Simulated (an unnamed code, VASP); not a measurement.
## One calculation of ZnO, two programs

```
Zn O
1.0
     2.68821    0.00000    0.00000
     0.00000    2.68821    0.00000
     0.00000    0.00000    2.68821
Zn O
1 1
Cartesian
  0.0000 0.0000 0.0000
  1.3441 1.3441 1.3441
```

Alike in both runs: task relaxation of cell and atoms; functional PBE-based screened hybrid with a share of 0.25 of exact exchange and HFSCREEN = 0.3; k mesh 5 × 5 × 5; occupations fermi-dirac, width 0.05 eV; no spin polarisation.

|  | VASP | unnamed code |
| --- | --- | --- |
| version | VASP 6.6.1 | unnamed code |
| potentials or method | VASP PAW PBE potentials, release 64 (Zn, O) | unnamed-code PAW |
| plane-wave cutoff (eV) | 600 | 420 |
| valence electrons in the cell | 18 | 18 |

VASP gave:

| Quantity | Value |
| --- | --- |
| gap on the k mesh at the Fermi level, each at its own relaxed structure (eV) | 0.67 |
| relaxed volume (Å³/atom) | 9.33 |
| relaxed length of the cell vector where the two differ most in proportion (Å) | 2.653 |

Which values does the unnamed code return?

gap on the k mesh at the Fermi level, each at its own relaxed structure (eV): 0.75; relaxed volume (Å³/atom): 9.29; relaxed length of the cell vector where the two differ most in proportion (Å): 2.648.

VASP's potentials were made for PBE, not for PBE-based screened hybrid.

The k mesh is coarse, so the values compare programs but aren't converged. Noted on the unnamed code's run: odd divisions of the mesh miss points on the zone boundary, where band edges often lie, so the gap on the mesh can be too wide; the plane-wave basis is chosen anew once the cell has moved, so the energies of steps on either side of that aren't comparable.

Cost of the runs:

- unnamed code: 61 s of wall time on 1 NVIDIA H100 GPU, with 2 threads of an AMD EPYC 7R13 (Zen 3).

Each run was timed once on a host shared with other jobs, which can slow it. The unnamed code's time covers its whole relaxation, of 7 steps. The unnamed code was a development build. These times show the scale of the cost.
